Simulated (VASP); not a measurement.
A run of VASP 6.6.1 is set up as follows.

File INCAR:

```
ALGO = Normal ; EDIFF = 1E-6
ENCUT = 600 ; GGA = PE
GGA_COMPAT = False ; ISIF = 2
ISMEAR = -1 ; LASPH = True
LCHARG = False ; LREAL = False
LWAVE = False ; NBANDS = 11
NELM = 120 ; PREC = Accurate
SIGMA = 0.1
```

The input KPOINTS:

```
k-points
0
Gamma
  22 22 22
```

The input POSCAR:

```
Ni
1.0
    0.0000000000      1.7572466680      1.7572466680
    1.7572466680      0.0000000000      1.7572466680
    1.7572466680      1.7572466680      0.0000000000
Ni
1
Direct
    0.0000000000      0.0000000000      0.0000000000
```

Potentials or basis: VASP PAW PBE potentials, release 64 (Ni).

Command:

```bash
$ cat potpaw_PBE.64/Ni/POTCAR > POTCAR
$ mpirun -np 1 vasp_std > vasp.out
```

Estimate the pressure.

0.0 GPa.

Estimate the band gap on the k mesh.

zero (band 5 reaches 9.39 eV, above the bottom of band 6 at 8.42 eV).

Caveat: the run has no spin polarisation. Spin polarisation is off, so any magnetic state and its effect on volume and gap are missing.

Cost: the PBE single point behind this took 45 s (wall time) on one MPI rank of Intel Xeon Platinum 8259CL (Skylake/Cascade Lake). The host was shared, so the time is rough.
